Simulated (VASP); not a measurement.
Write the native input for VASP 6.6.1 that does the following.

```yaml
Task: single point
Functional: r2SCAN
Potentials_or_basis: VASP PAW PBE potentials, release 64 (Mo_sv)
Cutoff: 550 eV
k_mesh: 9 × 9 × 4
Occupations: gaussian, width 0.1 eV
Spin: no spin polarisation
Dipole_correction: no
Further_INCAR_settings: ALGO = Normal; EDIFF = 1e-06; NBANDS = 21
```

Crystal: Mo.

```xyz
2
Lattice="2.9110 0.0000 0.0000 -1.4555 2.5210 0.0000 0.0000 0.0000 4.7247" Properties=species:S:1:pos:R:3 pbc="T T T"
Mo    0.0000    1.6807    1.1812
Mo    1.4555    0.8403    3.5435
```

This isn't the form of Mo at room conditions, which is bcc.

These files were run (other wordings do the same):

POSCAR

```
Mo
1.0
    2.9109844791      0.0000000000      0.0000000000
   -1.4554922396      2.5209865089      0.0000000000
    0.0000000000      0.0000000000      4.7246819739
Mo
2
Direct
    0.3333333333      0.6666666667      0.2500000000
    0.6666666667      0.3333333333      0.7500000000
```

INCAR.step1

```
SYSTEM = Mo
PREC = Accurate
ENCUT = 550
ISMEAR = 0
SIGMA = 0.1
LREAL = .False.
LASPH = .True.
NELM = 120
NBANDS = 21
GGA = PE
ALGO = Normal
EDIFF = 1E-5
LWAVE = .True.
LCHARG = .False.
GGA_COMPAT = .False.
```

INCAR.step2

```
SYSTEM = Mo
PREC = Accurate
ENCUT = 550
EDIFF = 1E-6
ISMEAR = 0
SIGMA = 0.1
LREAL = .False.
LASPH = .True.
NELM = 120
ALGO = Normal
ISIF = 2
LWAVE = .False.
LCHARG = .False.
METAGGA = R2SCAN
LMIXTAU = .True.
NBANDS = 21
ISTART = 1
GGA_COMPAT = .False.
```

KPOINTS

```
Automatic mesh
0
Gamma
  9 9 4
  0 0 0
```

Potentials or basis: VASP PAW PBE potentials, release 64 (Mo_sv).

Run with:

```sh
$ cat potpaw_PBE.64/Mo_sv/POTCAR > POTCAR
$ cp INCAR.step1 INCAR
$ mpirun -np 1 vasp_std > vasp.out
$ cp INCAR.step2 INCAR
$ mpirun -np 1 vasp_std > vasp.out
```

It gave:

```
Pressure               : -18.3 GPa
Band gap on the k mesh : zero (bands 14 and 15 overlap by 1.70 eV)
```

Caveat: the stress differs along the axes, from -22 to -12 GPa; the PAW data sets were made with another functional, which shifts forces and pressure a little.

Run time: 46 s on 1 thread of Intel(R) Xeon(R) 6975P-C (Granite Rapids), on a shared host, peak memory 0.16 GiB.
